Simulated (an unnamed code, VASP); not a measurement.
# One calculation of Mg2BeS3, two programs

```
CELL_PARAMETERS angstrom
4.03155 0.00000 0.00000
-2.01577 3.49142 0.00000
0.00000 0.00000 9.21338
ATOMIC_POSITIONS crystal
Mg 0.33333 0.66667 0.23912
Mg 0.33333 0.66667 0.76088
Be 0.66667 0.33333 0.00000
S 0.66667 0.33333 0.50000
S 0.00000 0.00000 0.00000
S 0.00000 0.00000 0.50000
```

Change from the starting cell: species swapped into the Sr2Si3Ni type (P-6m2, No. 187).

Alike in both runs: task relaxation of cell and atoms; functional PBE; k mesh 12 × 12 × 4; occupations gaussian, width 0.1 eV; no spin polarisation.

|  | VASP | unnamed code |
| --- | --- | --- |
| version | VASP 6.6.1 | unnamed code |
| potentials or method | VASP PAW PBE potentials, release 64 (Mg, Be, S) | scalar-relativistic, plane waves, PAW |
| plane-wave cutoff (eV) | 600 | 420 |
| valence electrons in the cell | 24 | 40 |

The unnamed code gave:

| Quantity | Value |
| --- | --- |
| gap on the k mesh at the Fermi level, each at its own relaxed structure (eV) | none |
| relaxed volume (Å³/atom) | 17.39 |
| relaxed length of the cell vector where the two differ most in proportion (Å) | 4.237 |

Task: Estimate VASP's values.

Result: gap on the k mesh at the Fermi level, each at its own relaxed structure (eV): none; relaxed volume (Å³/atom): 17.33; relaxed length of the cell vector where the two differ most in proportion (Å): 4.230.

A gap of «none» marks a metal or a gap that the smearing closes. VASP's potentials hold 24 valence electrons a cell and the unnamed code's 40, so a difference there can come from the potentials and not from the codes.

Noted on VASP's run: the volume moved by over 15 %.

Cost of the runs:

|  | VASP | unnamed code |
| --- | --- | --- |
| wall time | not given | 174 s |
| run on | 1 core | 1 thread |
| processor | Intel Xeon Platinum 8259CL (Skylake/Cascade Lake) | Arm Neoverse V1 |
| launch command | `mpirun -np 1 vasp_std > vasp.out` | `dft run input.yaml --threads 1 --pin off --max-ram 2560MiB --backend cpu --events-out ev --progress --plain --runs-dir out` |

Each time is that of a single run on a shared host, so it is rough. The unnamed code's time covers its whole relaxation, of 10 steps. The unnamed code was a development build. These times show the scale of the cost.
